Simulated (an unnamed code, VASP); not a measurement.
One calculation of CaF2, two programs

INCAR

```
PREC     = Accurate       # precision mode
ENCUT    = 600            # plane-wave cutoff, eV
EDIFF    = 1E-6           # SCF threshold, eV
ISMEAR   = 0              # smearing method
SIGMA    = 0.05           # smearing width, eV
LREAL    = False          # projectors in reciprocal space
LASPH    = True           # aspherical terms in the spheres
NELM     = 120            # most SCF steps
ALGO     = Normal         # electronic algorithm
ISIF     = 2              # what is computed and relaxed
LWAVE    = False          # write WAVECAR
LCHARG   = False          # write CHGCAR
GGA      = PE             # functional
NBANDS   = 19             # bands
GGA_COMPAT= False
```

KPOINTS

```
regular mesh
0
Gamma
  6 6 8
```

Contents of POSCAR:

```
CaF2
1.0
    3.7495730000      0.0281217975      0.0000000000
    0.0281217975      3.7495730000      0.0000000000
    0.0000000000      0.0000000000      3.0228940000
Ca F
1 2
Direct
    0.0000000000      0.0000000000      0.5000000000
    0.0000000000      0.5000000000      0.0000000000
    0.5000000000      0.0000000000      0.0000000000
```

Input for the unnamed code:

```yaml
crystal:
  lattice:
    - [3.749573, 0.0281217975, 0.0]
    - [0.0281217975, 3.749573, 0.0]
    - [0.0, 0.0, 3.022894]
  atoms:
    - { symbol: Ca, position: [0.0, 0.0, 0.5] }
    - { symbol: F, position: [0.0, 0.5, 0.0] }
    - { symbol: F, position: [0.5, 0.0, 0.0] }
basis:
  ecutwfc: 420
kpoints:
  mp_grid: { grid: [6, 6, 8] }
hamiltonian:
  xc: pbe
scf:
  occupations: { method: gaussian, width: 0.05 }
output:
  forces: true
  stress: true
  eigenvalues: true
```

Change from the starting cell: strain +0.0150 x Voigt [0, 0, 0, 0, 0, 1], atoms carried along.

Alike in both runs: task single point; functional PBE; k mesh 6 × 6 × 8; occupations gaussian, width 0.05 eV; no spin polarisation.

|  | VASP | unnamed code |
| --- | --- | --- |
| version | VASP 6.6.1 | unnamed code |
| potentials or method | VASP PAW PBE potentials, release 64 (Ca_sv, F) | scalar-relativistic, plane waves, PAW |
| plane-wave cutoff (eV) | 600 | 420 |
| valence electrons in the cell | 24 | 24 |

VASP gave:

| Item | Value |
| --- | --- |
| gap on the k mesh at the Fermi level (eV) | 5.14 |
| least direct gap on the mesh (eV) | 5.68 |
| pressure (GPa) | -0.1 |
| traceless stress, the component that is largest in VASP (GPa) | -0.76 |

**Question.** What did the unnamed code give for the same quantities?

**Answer.** gap on the k mesh at the Fermi level (eV): 5.15; least direct gap on the mesh (eV): 5.69; pressure (GPa): -0.2; traceless stress, the component that is largest in VASP (GPa): -0.77.
